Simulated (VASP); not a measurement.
# Zn (P6_3/mmc) in VASP: further runs, part 3 of 3

VASP 6.6.1. The steps go on from the part before.

## Step 5: Single point, PBE (strain +0.0525 x Voigt [1, 1, 0, 0, 0, 0])

Input file INCAR:

```
PREC = Accurate ; ENCUT = 520
EDIFF = 1E-6 ; ISMEAR = 0
SIGMA = 0.15 ; LREAL = F
LASPH = T ; NELM = 80
ALGO = Fast ; ISIF = 2
LWAVE = F ; LCHARG = F
GGA = PE ; NBANDS = 19
```

Input file KPOINTS:

```
Automatic mesh
0
Gamma
  24 24 10
```

Input file POSCAR:

```
Zn
1.0
    2.8046999510      0.0000000000      0.0000000000
   -1.4023499755      2.4289414075      0.0000000000
    0.0000000000      0.0000000000      4.9467000000
Zn
2
Direct
    0.3333333333      0.6666666667      0.2500000000
    0.6666666667      0.3333333333      0.7500000000
```

Potentials or basis: VASP PAW PBE potentials, release 64 (Zn).

On the command line:

```sh
$ cat potpaw_PBE.64/Zn/POTCAR > POTCAR
$ mpirun -np 1 vasp_std > vasp.out
```

OUTCAR:

```text
PREC = Accurate
   ENCUT = 520
   EDIFF = 1E-6
   ISMEAR = 0
   LREAL = F
   LASPH = T
   NELM = 80
   ISIF = 2
   GGA = PE

 ion  position               nearest neighbor table
   1  0.333  0.667  0.250-   2 2.96   2 2.96   2 2.96   2 2.96   2 2.96   2 2.96
   2  0.667  0.333  0.750-   1 2.96   1 2.96   1 2.96   1 2.96   1 2.96   1 2.96

  LATTYP: Found a hexagonal cell.
 ALAT       =     2.8046999510
 C/A-ratio  =     1.7637180755

  Lattice vectors:

 A1 = (   2.8046999510,   0.0000000000,   0.0000000000)
 A2 = (  -1.4023499755,   2.4289414075,   0.0000000000)
 A3 = (   0.0000000000,   0.0000000000,   4.9467000000)

Analysis of symmetry for initial positions (statically):
=====================================================================
 Subroutine PRICEL returns:
 Original cell was already a primitive cell.

 Routine SETGRP: Setting up the symmetry group for a
 hexagonal supercell.

 Subroutine GETGRP returns: Found 24 space group operations
 (whereof 12 operations were pure point group operations)
 out of a pool of 24 trial point group operations.

The static configuration has the point symmetry D_3d.
 The point group associated with its full space group is D_6h.

Analysis of symmetry for dynamics (positions and initial velocities):
=====================================================================
 Subroutine PRICEL returns:
 Original cell was already a primitive cell.

 Routine SETGRP: Setting up the symmetry group for a
 hexagonal supercell.

 Subroutine GETGRP returns: Found 24 space group operations
 (whereof 12 operations were pure point group operations)
 out of a pool of 24 trial point group operations.

The dynamic configuration has the point symmetry D_3d.
 The point group associated with its full space group is D_6h.

 Subroutine INISYM returns: Found 24 space group operations
 (whereof 12 operations are pure point group operations),
 and found     1 'primitive' translations

----------------------------------------------------------------------------------------

                                     Primitive cell

  volume of cell :      33.6992

  direct lattice vectors                    reciprocal lattice vectors
     2.804699951  0.000000000  0.000000000     0.356544378  0.205850993  0.000000000
    -1.402349975  2.428941407  0.000000000     0.000000000  0.411701985  0.000000000
     0.000000000  0.000000000  4.946700000     0.000000000  0.000000000  0.202154972

  length of vectors
     2.804699951  2.804699951  4.946700000     0.411701985  0.411701985  0.202154972

  position of ions in fractional coordinates (direct lattice)
     0.333333333  0.666666667  0.250000000
     0.666666667  0.333333333  0.750000000

  ion indices of the primitive-cell ions
   primitive index   ion index
                 1           1
                 2           2

----------------------------------------------------------------------------------------

 KPOINTS: Automatic mesh

Automatic generation of k-mesh.
 Grid dimensions read from file:
 generate k-points for:   24   24   10

 Generating k-lattice:

  Cartesian coordinates                     Fractional coordinates (reciprocal lattice)
     0.014856016  0.008577125  0.000000000     0.041666667 -0.000000000  0.000000000
     0.000000000  0.017154249  0.000000000     0.000000000  0.041666667  0.000000000
     0.000000000  0.000000000  0.020215497     0.000000000  0.000000000  0.100000000

  Length of vectors
     0.017154249  0.017154249  0.020215497

  Shift w.r.t. Gamma in fractional coordinates (k-lattice)
     0.000000000  0.000000000  0.000000000

 Subroutine IBZKPT returns following result:
 ===========================================

 Found    366 irreducible k-points:

 Following reciprocal coordinates:
            Coordinates               Weight
  0.000000  0.000000  0.000000      1.000000
  0.041667  0.000000  0.000000      6.000000
  0.083333  0.000000  0.000000      6.000000
  0.125000  0.000000  0.000000      6.000000
  0.166667 -0.000000  0.000000      6.000000
  0.208333  0.000000  0.000000      6.000000
[... 16 lines left out ...]
  0.416667  0.041667  0.000000     12.000000
  0.458333  0.041667  0.000000     12.000000
 [... further k-points ...]
   k-points           NKPTS =    366   k-points in BZ     NKDIM =    366   number of bands    NBANDS=     19
   number of dos      NEDOS =    301   number of ions     NIONS =      2
   total plane-waves  NPLWV =  23040
   dimension x,y,z NGX =    24 NGY =   24 NGZ =   40
   dimension x,y,z NGXF=    48 NGYF=   48 NGZF=   80
   ions per type =               2
   NGX,Y,Z   is equivalent  to a cutoff of  14.23, 14.23, 13.44 a.u.
   NGXF,Y,Z  is equivalent  to a cutoff of  28.45, 28.45, 26.89 a.u.
 SYSTEM =  unknown system
   PREC   = accura    normal or accurate (medium, high low for compatibility)
   ISTART =      0    job   : 0-new  1-cont  2-samecut
   ICHARG =      2    charge: 1-file 2-atom 10-const
   ISPIN  =      1    spin polarized calculation?
   LNONCOLLINEAR =      F non collinear calculations
   LSORBIT =      F    spin-orbit coupling
   LASPH  =      T    aspherical Exc in radial PAW
   ENCUT  =  520.0 eV  38.22 Ry    6.18 a.u.   5.21  5.21  9.20*2*pi/ulx,y,z
   NELM   =     80;   NELMIN=  2; NELMDL= -5     # of ELM steps
   EDIFF  = 0.1E-05   stopping-criterion for ELM
   LREAL  =      F    real-space projection
   EDIFFG = 0.1E-04   stopping-criterion for IOM
   NSW    =      0    number of steps for IOM
   IBRION =     -1    ionic relax: 0-MD 1-quasi-New 2-CG
   NFREE  =      0    steps in history (QN), initial steepest desc. (CG)
   ISIF   =      2    stress and relaxation
   ISYM   =      2    0-nonsym 1-usesym 2-fastsym
   POTIM  = 0.5000    time-step for ionic-motion
   TEBEG  =    0.0;   TEEND  =   0.0 temperature during run
   PSTRESS=    0.0 pullay stress
   NELECT =      24.0000    total number of electrons
   NUPDOWN=      -1.0000    fix difference up-down
   EMIN   =  10.00;   EMAX   =-10.00  energy-range for DOS
   EFERMI =   0.00;   METHOD = LEGACY
   ISMEAR =     0;   SIGMA  =   0.15  broadening in eV -4-tet -1-fermi 0-gaus
   EFERMI_NEDOS =   21; number of points for ismear=-14 and -15
   IALGO  =     68    algorithm
   IMIX   =      4    mixing-type and parameters
     AMIX     =   0.40;   BMIX     =  1.00
     AMIX_MAG =   1.60;   BMIX_MAG =  1.00
  volume/ion in A,a.u.               =      16.85       113.71
  Fermi-wavevector in a.u.,A,eV,Ry     =   1.461971  2.762726 29.080557  2.137361
  Thomas-Fermi vector in A             =   2.578240
   LORBIT       =      0    0 simple, 1 ext, 2 COOP (PROOUT), +10 PAW based schemes
   GGA     = PE    functional components
   LHFCALC =     F    Hartree Fock is set to
   AEXX    =    0.0000 exact exchange contribution
   IVDW    =     0    specifies the selected vdW correction
   LEPSILON=     F    determine dielectric tensor
   LRPA    =     F    only Hartree local field effects (RPA)
 non-spin polarized calculation
 RMM-DIIS sequential band-by-band and
 Gauss-broadening in eV      SIGMA  =   0.15
  energy-cutoff  :      520.00
  volume of cell :       33.70
 maximum number of plane-waves:       926
 NGX is ok and might be reduce to    24

 number of electron      24.0000001 magnetization

 Free energy of the ion-electron system (eV)
  ---------------------------------------------------
  ext. energy  EPLUGINS =         0.00000000
  ---------------------------------------------------
  free energy    TOTEN  =        -2.13116162 eV

  energy without entropy =       -2.12391772  energy(sigma->0) =       -2.12753967

 E-fermi :   2.4583     XC(G=0): -11.0359

 val. band max:        2.4465090101   @ k =   0.3333   0.0417   0.0000
 cond. band min:       2.4706827577   @ k =   0.2083   0.0417   0.1000
 fundamental gap:      0.0241737476
 Fermi energy:         2.4582631720

 k-point     1 :       0.0000    0.0000    0.0000
  band No.  band energies     occupation
      1      -7.1844      2.00000
      2      -5.6645      2.00000
      3      -5.1268      2.00000
      4      -4.9915      2.00000
      5      -4.9915      2.00000
      6      -4.9406      2.00000
[... 11 lines left out ...]
     18      19.3237      0.00000
     19      19.6537      0.00000

 k-point     2 :       0.0417    0.0000    0.0000
  band No.  band energies     occupation
      1      -7.1382      2.00000
      2      -5.6483      2.00000
      3      -5.1244      2.00000
      4      -4.9937      2.00000
      5      -4.9821      2.00000
      6      -4.9444      2.00000
[... 476 lines left out ...]
 k-point    24 :       0.4583    0.0417    0.0000
  band No.  band energies     occupation
      1      -5.5453      2.00000
      2      -5.4495      2.00000
      3      -5.3802      2.00000
      4      -4.9557      2.00000
      5      -4.9358      2.00000
      6      -4.8665      2.00000
[... 11 lines left out ...]
     18      15.7044      0.00000
     19      16.1064      0.00000

 [... further k-points ...]
[... 5 lines left out ...]
  --------------------------------------------------------------------------------------
  -------------------------------------------------------------------------------------
  Total       -1.3829540     -1.3829540     -0.9789349     -0.0000000     -0.0000000     -0.0000000
  in kB      -65.7505378    -65.7505378    -46.5420347     -0.0000000     -0.0000000     -0.0000000
  external PRESSURE =     -59.3477034 kB  Pullay stress =       0.0000000 kB

 VOLUME and BASIS-vectors are now :
 -----------------------------------------------------------------------------
  energy-cutoff  :      520.00
  volume of cell :       33.70
      direct lattice vectors                 reciprocal lattice vectors
     2.804699951  0.000000000  0.000000000     0.356544378  0.205850993  0.000000000
    -1.402349975  2.428941407  0.000000000     0.000000000  0.411701985  0.000000000
     0.000000000  0.000000000  4.946700000     0.000000000  0.000000000  0.202154972

 POSITION                                       TOTAL-FORCE (eV/Angst)
 -----------------------------------------------------------------------------------
     -0.00000      1.61929      1.23667        -0.000000     -0.000000      0.000000
      1.40235      0.80965      3.71002         0.000000      0.000000      0.000000
 -----------------------------------------------------------------------------------
    total drift:                                0.000000     -0.000000      0.000000

  FREE ENERGIE OF THE ION-ELECTRON SYSTEM (eV)
  ---------------------------------------------------
  free  energy   TOTEN  =        -2.1311616222 eV

  energy  without entropy=       -2.1239177156  energy(sigma->0) =       -2.12753967
```

OSZICAR:

```text
N       E                     dE             d eps       ncg     rms          rms(c)
DAV:   1     0.114421199249E+03    0.11442E+03   -0.12319E+04 14188   0.193E+03
DAV:   2     0.300662887692E+01   -0.11141E+03   -0.10774E+03 14013   0.294E+02
DAV:   3    -0.225185600801E+01   -0.52585E+01   -0.52390E+01 15544   0.699E+01
DAV:   4    -0.228591752557E+01   -0.34062E-01   -0.34052E-01 15142   0.587E+00
DAV:   5    -0.228596531717E+01   -0.47792E-04   -0.47791E-04 15104   0.199E-01    0.312E+00
RMM:   6    -0.213959873816E+01    0.14637E+00   -0.59122E-01 15750   0.903E+00    0.258E+00
RMM:   7    -0.213452618534E+01    0.50726E-02   -0.15905E-02 16488   0.179E+00    0.131E+00
RMM:   8    -0.213116943142E+01    0.33568E-02   -0.50464E-03 15165   0.644E-01    0.980E-02
RMM:   9    -0.213120420529E+01   -0.34774E-04   -0.16514E-03 16836   0.580E-01    0.971E-02
RMM:  10    -0.213115980180E+01    0.44403E-04   -0.29293E-04 16563   0.187E-01    0.125E-02
RMM:  11    -0.213116151279E+01   -0.17110E-05   -0.17894E-05 16553   0.543E-02    0.210E-03
RMM:  12    -0.213116162221E+01   -0.10942E-06   -0.89353E-07  9677   0.108E-02
   1 F= -.21311616E+01 E0= -.21275397E+01  d E =-.724391E-02
```

stdout:

```text
POSCAR found type information on POSCAR Zn
 POSCAR found :  1 types and       2 ions
 scaLAPACK will be used
 LDA part: xc-table for (Slater+PW92), standard interpolation
 POSCAR, INCAR and KPOINTS ok, starting setup
 FFT: planning ... GRIDC
 FFT: planning ... GRID_SOFT
 FFT: planning ... GRID
 WAVECAR not read
 entering main loop
WARNING in EDDRMM: call to ZHEGV failed, returncode =   6  3     16
WARNING in EDDRMM: call to ZHEGV failed, returncode =   6  3     18
```

It took 4.2 min on 1 thread of Intel Xeon 8259CL, shared host; peak memory 0.31 GiB.

Results:

```yaml
Free_energy: -2.1312 eV
Pressure: -5.9 GPa
Band_gap_on_the_k_mesh: zero (bands 12 and 13 overlap by 4.07 eV)
```

Levels at points of the mesh, in eV from the Fermi level:
```csv
k point,band 8,band 9,band 10,band 11,band 12,band 13,band 14,band 15,band 16,band 17
"(0.00, 0.00, 0.00)",-7.20,-7.20,-6.98,-6.98,-2.96,-2.56,14.30,15.12,15.12,16.87
"(0.50, 0.00, 0.00)",-6.96,-6.87,-6.85,-2.73,-2.41,2.71,3.39,3.73,5.51,8.80
"(0.00, 0.00, 0.50)",-7.28,-7.06,-7.06,-7.06,-7.06,5.18,5.18,16.38,16.38,16.38
"(0.50, 0.00, 0.50)",-6.98,-6.86,-6.86,-1.68,-1.68,-0.30,-0.30,10.07,10.07,10.60
```

Caveat: the cell differs from its parent crystal (strain +0.0525 x Voigt [1, 1, 0, 0, 0, 0]); the cell stands under tension.

## Step 6: The runs side by side

```csv
cell,further INCAR settings,gap on the mesh (eV),pressure (GPa)
"a = 2.705, b = 2.705, c = 4.947 Å, angles 90.0, 90.0, 120.0°, 2 atoms",ALGO = Fast; EDIFF = 1e-06; NBANDS = 19,none,-2.3
"a = 2.745, b = 2.745, c = 4.947 Å, angles 90.0, 90.0, 120.0°, 2 atoms",ALGO = Fast; EDIFF = 1e-07; NBANDS = 19,none,-3.8
"a = 2.785, b = 2.785, c = 4.947 Å, angles 90.0, 90.0, 120.0°, 2 atoms",ALGO = Fast; EDIFF = 1e-06; NBANDS = 19,none,-5.4
"a = 2.805, b = 2.805, c = 4.947 Å, angles 90.0, 90.0, 120.0°, 2 atoms",ALGO = Fast; EDIFF = 1e-06; NBANDS = 19,none,-5.9
```

Alike in all rows: task single point; level PBE; potentials or basis VASP PAW PBE potentials, release 64 (Zn); no spin polarisation; k mesh 24 × 24 × 10; cutoff (eV) 520; smearing gaussian 0.15 eV.

Caveats: the cell stands under tension (at least some runs).

Absolute energies hang on the potentials; compare differences alone.

The gap in the log of VASP goes by the Fermi energy; the results here count the filled bands.